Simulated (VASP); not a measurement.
Wanted: the native input for a VASP 6.6.1 run.

```
Task                   : single point
Functional             : PBE
Potentials or basis    : VASP PAW PBE potentials, release 64 (Mg, O)
Cutoff                 : 520 eV
k mesh                 : 9 × 9 × 1
Occupations            : gaussian, width 0.02 eV
Spin                   : no spin polarisation
Dipole correction      : yes
Further INCAR settings : ALGO = Normal; EDIFF = 1e-06; NBANDS = 11; NELMDL = -8
```

The structure of MgO lies in POSCAR:

```
MgO
1.0
    3.3016048396      0.0000000000      0.0000000000
   -1.6508024198      2.8592736644      0.0000000000
    0.0000000000      0.0000000000     28.0000000000
Mg O
1 1
Direct
    0.3333333333      0.6666666667      0.5000000000
    0.6666666667      0.3333333333      0.5000000000
```

The input as run:

INCAR

```
SYSTEM = MgO
PREC = Accurate
ENCUT = 520
EDIFF = 1E-6
ISMEAR = 0
SIGMA = 0.02
LREAL = .False.
LASPH = .True.
NELM = 120
ALGO = Normal
ISIF = 2
LWAVE = .False.
LCHARG = .True.
LDIPOL = .True.
IDIPOL = 3
DIPOL = 0.5 0.5 0.500
GGA = PE
LELF = .True.
LVHAR = .True.
LVACPOTAV = .True.
NBANDS = 11
GGA_COMPAT = .False.
NELMDL = -8
```

KPOINTS

```
regular mesh
0
Gamma
  9 9 1
  0 0 0
```

Potentials or basis: VASP PAW PBE potentials, release 64 (Mg, O).

Run with:

```console
$ cat potpaw_PBE.64/Mg/POTCAR potpaw_PBE.64/O/POTCAR > POTCAR
$ mpirun -np 1 vasp_std > vasp.out
```

Results of the run:

```json
{"Band gap on the k mesh": "3.37 eV (least direct gap 3.70 eV)"}
```

It took 85 s on 1 thread of Intel Xeon 8259CL, with other jobs on the host, peak memory 0.41 GiB.
